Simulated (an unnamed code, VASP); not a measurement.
# Ga2GeTeSe in VASP and in the unnamed code

INCAR

```
SYSTEM = Ga2GeTeSe
PREC = Accurate ; ENCUT = 600
EDIFF = 1E-6 ; ISMEAR = 0
SIGMA = 0.1 ; LREAL = .FALSE.
LASPH = .TRUE. ; NELM = 100
ALGO = Normal ; ISIF = 3
LWAVE = .FALSE. ; LCHARG = .FALSE.
GGA = PE ; IBRION = 2
NSW = 90 ; EDIFFG = -0.04
```

Contents of KPOINTS:

```
Automatic mesh
0
G
  6 6 2
  0 0 0
```

POSCAR

```
Ga2GeTeSe
1.0
    1.8913343900     -3.8207148800      0.0000000000
    1.8913343900      3.8207148800      0.0000000000
    0.0000000000      0.0000000000      8.2296907500
Ga Ge Te Se
2 1 1 1
Direct
    0.2454551000      0.7545449000      0.0000000000
    0.7545449000      0.2454551000      0.0000000000
    0.0000000000      0.0000000000      0.0000000000
    0.5000000000      0.5000000000      0.5000000000
    0.5000000000      0.5000000000      0.0000000000
```

Input for the unnamed code:

```yaml
crystal:
  lattice:
    - [1.89133439, -3.82071488, 0.0]
    - [1.89133439, 3.82071488, 0.0]
    - [0.0, 0.0, 8.22969075]
  atoms:
    - { symbol: Ga, position: [0.2454551, 0.7545449, 0.0] }
    - { symbol: Ga, position: [0.7545449, 0.2454551, 0.0] }
    - { symbol: Ge, position: [0.0, 0.0, 0.0] }
    - { symbol: Te, position: [0.5, 0.5, 0.5] }
    - { symbol: Se, position: [0.5, 0.5, 0.0] }
basis:
  ecutwfc: 420
kpoints:
  mp_grid: { grid: [6, 6, 2] }
hamiltonian:
  xc: pbe
scf:
  occupations: { method: gaussian, width: 0.1 }
  lower_state_search: "off"
output:
  forces: true
  stress: true
  eigenvalues: true
relax:
  adjacent_minimum: "off"
  f_tol: 0.04
  max_steps: 70
  cell: { stress_tol: 0.4 }
```

Alike in both runs: task relaxation of cell and atoms; functional PBE; k mesh 6 × 6 × 2; occupations gaussian, width 0.1 eV; no spin polarisation.

|  | VASP | unnamed code |
| --- | --- | --- |
| version | VASP 6.6.1 | unnamed code |
| potentials or method | VASP PAW PBE potentials, release 64 (Ga_d, Ge_d, Te, Se), cutoff 600 eV | scalar-relativistic, plane waves, PAW |
| valence electrons in the cell | 52 | 72 |

```tsv
	VASP	unnamed code	unnamed code less VASP
gap on the k mesh at the Fermi level, each at its own relaxed structure (eV)	none	none	-
relaxed volume (Å³/atom)	33.95	33.82	-0.129
relaxed cell length with the largest relative difference (Å)	5.876	5.858	-0.0172
```

A gap of «none» marks a metal or a gap that the smearing closes. VASP's potentials hold 52 valence electrons a cell and the unnamed code's 72, so a difference there can come from the potentials and not from the codes.

The k mesh is coarse, so the values compare programs but aren't converged. Neither program's run includes spin-orbit coupling. Noted on VASP's run: the volume moved by over 15 %.

How long it took:

- unnamed code: 290 s of wall time on 1 thread of an Intel Xeon at 2.7 GHz, started by `dft run input.yaml --threads 1 --pin off --max-ram 2560MiB --backend cpu --events-out ev --progress --plain --runs-dir out`.

Each run was timed once on a shared host, so it is rough. The unnamed code's time covers its whole relaxation, of 19 steps. The unnamed code was a development build. These times show the scale of the cost.
